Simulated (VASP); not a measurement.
# MgO2 (I4/mcm) in VASP: a series of runs, part 2 of 2

VASP 6.6.1. Earlier steps stand in the parts before.

## Step 3: Relaxation of cell and atoms, LDA, target pressure 15 GPa, at which the enthalpy is minimised

This run uses another cell than the first one, of 7.22 Å³/atom.

INCAR reads:

```
  PREC = Accurate
  ENCUT = 600
  EDIFF = 1E-6
  ISMEAR = 0
  SIGMA = 0.01
  LREAL = False
  LASPH = True
  NELM = 60
  ALGO = Normal
  ISIF = 3
  LWAVE = False
  LCHARG = False
  IBRION = 2
  NSW = 80
  EDIFFG = -0.003
  PSTRESS = 150.0
```

KPOINTS reads:

```
regular mesh
0
Gamma
  8 8 8
```

POSCAR reads:

```
MgO2
1.0
   -2.0782169569      2.0782169569      2.5082602704
    2.0782169569     -2.0782169569      2.5082602704
    2.0782169569      2.0782169569     -2.5082602704
Mg O
2 4
Direct
    0.2500000000      0.2500000000      0.0000000000
    0.7500000000      0.7500000000      0.0000000000
    0.6215093946      0.1215093946      0.7430187892
    0.3784906054      0.8784906054      0.2569812108
    0.1215093946      0.3784906054      0.5000000000
    0.8784906054      0.6215093946      0.5000000000
```

Potentials or basis: VASP PAW LDA potentials, release 64 (Mg, O).

Started as:

```sh
$ cat potpaw_LDA.64/Mg/POTCAR potpaw_LDA.64/O/POTCAR > POTCAR
$ mpirun -np 1 vasp_std > vasp.out
```

OUTCAR:

```text
PREC = Accurate
   ENCUT = 600
   EDIFF = 1E-6
   ISMEAR = 0
   LREAL = False
   LASPH = True
   NELM = 60
   ISIF = 3
   IBRION = 2
   NSW = 80
   EDIFFG = -0.003
   PSTRESS = 150.0

 ion  position               nearest neighbor table
   1  0.250  0.250  0.000-   3 2.07   4 2.07   6 2.07   5 2.07   5 2.07   6 2.07   4 2.07   3 2.07
                             2 2.51   2 2.51   2 2.94   2 2.94   2 2.94   2 2.94
   2  0.750  0.750  0.000-   3 2.07   4 2.07   5 2.07   6 2.07   6 2.07   5 2.07   3 2.07   4 2.07
                             1 2.51   1 2.51   1 2.94   1 2.94   1 2.94   1 2.94
   3  0.622  0.122  0.743-   4 1.43   2 2.07   1 2.07   2 2.07   1 2.07
   4  0.378  0.878  0.257-   3 1.43   2 2.07   1 2.07   1 2.07   2 2.07
   5  0.122  0.378  0.500-   6 1.43   1 2.07   2 2.07   1 2.07   2 2.07
   6  0.878  0.622  0.500-   5 1.43   2 2.07   1 2.07   2 2.07   1 2.07

  LATTYP: Found a body centered tetragonal cell.
 ALAT       =     4.1564339138
 C/A-ratio  =     1.2069289792

  Lattice vectors:

 A1 = (  -2.0782169569,   2.0782169569,   2.5082602704)
 A2 = (   2.0782169569,  -2.0782169569,   2.5082602704)
 A3 = (   2.0782169569,   2.0782169569,  -2.5082602704)

Analysis of symmetry for initial positions (statically):
=====================================================================
 Subroutine PRICEL returns:
 Original cell was already a primitive cell.

 Routine SETGRP: Setting up the symmetry group for a
 body centered tetragonal supercell.

 Subroutine GETGRP returns: Found 16 space group operations
 (whereof  8 operations were pure point group operations)
 out of a pool of 16 trial point group operations.

The static configuration has the point symmetry C_4h.
 The point group associated with its full space group is D_4h.

Analysis of symmetry for dynamics (positions and initial velocities):
=====================================================================
 Subroutine PRICEL returns:
 Original cell was already a primitive cell.

[... 156 lines left out ...]

 number of electron      28.0000000 magnetization

 Free energy of the ion-electron system (eV)
  ---------------------------------------------------
  ext. energy  EPLUGINS =         0.00000000
  ---------------------------------------------------
  free energy    TOTEN  =       -36.11071016 eV

  energy without entropy =      -36.11071016  energy(sigma->0) =      -36.11071016

------------------------ aborting loop because EDIFF is reached ----------------------------------------

  FORCE on cell =-STRESS in cart. coord.  units (eV):
  Direction    XX          YY          ZZ          XY          YZ          ZX
  --------------------------------------------------------------------------------------
  -------------------------------------------------------------------------------------
  Total        7.8756116      7.8756116      7.2638653      0.0000000      0.0000000     -0.0000000
  in kB      291.1927211    291.1927211    268.5740234      0.0000000      0.0000000     -0.0000000
  external PRESSURE =     133.6531552 kB  Pullay stress =     150.0000000 kB
[... 109 lines left out ...]
  energy  without entropy=      -36.3631630906  energy(sigma->0) =      -36.36316309

  enthalpy is  TOTEN    =       -32.1333271491 eV   P V=        4.2298359415

[... ionic steps 4 to 7 ...]

--------------------------------------- Ionic step        8  -------------------------------------------

 number of electron      28.0000004 magnetization

------------------------ aborting loop because EDIFF is reached ----------------------------------------
[... 79 lines left out ...]
--------------------------------------- Ionic step       10  -------------------------------------------

 number of electron      28.0000005 magnetization

 Free energy of the ion-electron system (eV)
  ---------------------------------------------------
  ext. energy  EPLUGINS =         0.00000000
  ---------------------------------------------------
  free energy    TOTEN  =       -36.40665987 eV

  energy without entropy =      -36.40665987  energy(sigma->0) =      -36.40665987

 E-fermi :   6.3273     XC(G=0): -12.6066

 val. band max:        6.1968264809   @ k =   0.5000   0.5000   0.5000
 cond. band min:       9.2232124742   @ k =  -0.2500   0.2500   0.2500
 fundamental gap:      3.0263859933
 Fermi energy:         6.3272652213

 k-point     1 :       0.0000    0.0000    0.0000
  band No.  band energies     occupation
      1     -17.5327      2.00000
      2     -15.1445      2.00000
      3      -9.5529      2.00000
      4      -9.5529      2.00000
      5      -1.9815      2.00000
      6      -1.6005      2.00000
[... 481 lines left out ...]
      5      -2.2835      2.00000
      6      -2.2835      2.00000
[... 10 lines left out ...]
     17      15.0494      0.00000
     18      15.0494      0.00000

 [... further k-points ...]

------------------------ aborting loop because EDIFF is reached ----------------------------------------

  FORCE on cell =-STRESS in cart. coord.  units (eV):
  Direction    XX          YY          ZZ          XY          YZ          ZX
  --------------------------------------------------------------------------------------
  -------------------------------------------------------------------------------------
  Total        4.2643894      4.2643894      4.2679953      0.0000000      0.0000000      0.0000000
  in kB      150.0171229    150.0171229    150.1439763      0.0000000      0.0000000      0.0000000
  external PRESSURE =       0.0594074 kB  Pullay stress =     150.0000000 kB
[... 25 lines left out ...]
  energy  without entropy=      -36.4066598728  energy(sigma->0) =      -36.40665987

  enthalpy is  TOTEN    =       -32.1427572435 eV   P V=        4.2639026293

 reached required accuracy - stopping structural energy minimisation
```

OSZICAR:

```text
N       E                     dE             d eps       ncg     rms          rms(c)
DAV:   1     0.169664142369E+03    0.16966E+03   -0.17390E+04  2124   0.169E+03
[... 68 lines left out ...]
DAV:   3    -0.364074568942E+02    0.12872E-05   -0.21403E-06  1748   0.138E-02    0.740E-03
DAV:   4    -0.364074566997E+02    0.19455E-06   -0.58360E-07  1100   0.739E-03
   9 F= -.32142739E+02 E0= -.32142739E+02  d E =0.548963E-05
       N       E                     dE             d eps       ncg     rms          rms(c)
DAV:   1    -0.364066544732E+02    0.80242E-03   -0.32238E-03  2124   0.495E-01    0.133E-02
DAV:   2    -0.364066602976E+02   -0.58244E-05   -0.73844E-05  2458   0.668E-02    0.863E-03
DAV:   3    -0.364066598728E+02    0.42481E-06   -0.62014E-07  1206   0.766E-03
  10 F= -.32142757E+02 E0= -.32142757E+02  d E =-.122662E-04
```

CONTCAR:

```text
MgO2
   1.00000000000000
    -2.1093786020451124    2.1093786020451124    2.5589248884190745
     2.1093786020451124   -2.1093786020451124    2.5589248884190745
     2.1093786020451124    2.1093786020451124   -2.5589248884190745
  Mg              O
     2     4
Direct
     0.2500000000000000    0.2500000000000000    0.0000000000000000
     0.7500000000000000    0.7500000000000000    0.0000000000000000
     0.6218573993716190    0.1218573993716190    0.7437147987432451
     0.3781426006283810    0.8781426006283810    0.2562852012567549
     0.1218573993716190    0.3781426006283810    0.5000000000000000
     0.8781426006283810    0.6218573993716190    0.5000000000000000

  0.00000000E+00  0.00000000E+00  0.00000000E+00
  0.00000000E+00  0.00000000E+00  0.00000000E+00
  0.00000000E+00  0.00000000E+00  0.00000000E+00
  0.00000000E+00  0.00000000E+00  0.00000000E+00
  0.00000000E+00  0.00000000E+00  0.00000000E+00
  0.00000000E+00  0.00000000E+00  0.00000000E+00
```

Wall time 2.4 min (1 thread of Intel Xeon (Emerald Rapids), shared host); peak memory 0.2 GiB.

What came out:

```yaml
Free_energy: -36.4067 eV
Relaxed_volume: 7.59 Å³/atom
Relaxed_cell: a = 3.930 Å, b = 3.930 Å, c = 3.930 Å, α = 115.08°, β = 115.08°, γ = 98.75°
Space_group_after_relaxing_to_0.1_Å: I4/mcm (No. 140)
Energy_change_on_relaxing_the_run_minimises_the_enthalpy: -49.3 meV/atom
Ionic_steps: 10
Pressure_after_relaxing: 15.0 GPa
Band_gap_on_the_k_mesh: 3.03 eV (least direct gap 3.93 eV)
```

The path:
| step | energy change (eV) | largest force (eV/Å) | pressure (GPa) | volume (Å³) |
| --- | --- | --- | --- | --- |
| 1 | 0.0000 | 0.3569 | 28.37 | 43.33 |
| 2 | -0.3592 | 0.9290 | 5.30 | 47.22 |
| 3 | -0.2525 | 0.3609 | 16.12 | 45.18 |
| 4 | -0.3222 | 0.3563 | 13.84 | 45.90 |
| 5 | -0.2981 | 0.0200 | 14.84 | 45.57 |
| 6 | -0.2989 | 0.0287 | 14.77 | 45.58 |
| 7 | -0.2954 | 0.0172 | 15.06 | 45.54 |
| 8 | -0.2953 | 0.0169 | 15.07 | 45.54 |
| 9 | -0.2967 | 0.0211 | 14.93 | 45.55 |
| 10 | -0.2959 | 0.0000 | 15.01 | 45.54 |

Final structure:
```
Mg O
1.0
    -2.10938    2.10938    2.55892
     2.10938   -2.10938    2.55892
     2.10938    2.10938   -2.55892
Mg O
2 4
Cartesian
  0.0000 0.0000 1.2795
  0.0000 0.0000 3.8384
  0.5141 2.6235 0.0000
  1.5953 -0.5141 2.5589
  1.5953 0.5141 0.0000
  0.5141 1.5953 2.5589
```

Levels at points of the mesh, in eV from the valence-band top:
| k point | band 10 | band 11 | band 12 | band 13 | band 14 | band 15 | band 16 | band 17 | band 18 |
| --- | --- | --- | --- | --- | --- | --- | --- | --- | --- |
| (0.00, 0.00, 0.00) | -4.79 | -4.48 | -3.23 | -3.23 | -0.36 | 4.37 | 4.37 | 5.92 | 10.34 |
| (0.50, 0.00, 0.00) | -4.63 | -2.40 | -2.40 | -2.04 | -2.04 | 3.22 | 3.22 | 8.88 | 8.88 |
| (0.50, 0.50, 0.00) | -4.10 | -3.83 | -2.34 | -2.04 | -1.41 | 3.85 | 4.22 | 8.45 | 8.74 |
| (0.50, 0.50, 0.50) | -6.04 | -3.80 | -1.44 | -1.44 | 0.00 | 4.13 | 4.13 | 10.38 | 10.63 |

Caveat: the cell is relaxed towards a set pressure, so the run minimises the enthalpy, not the energy. A k mesh can miss the band edges.
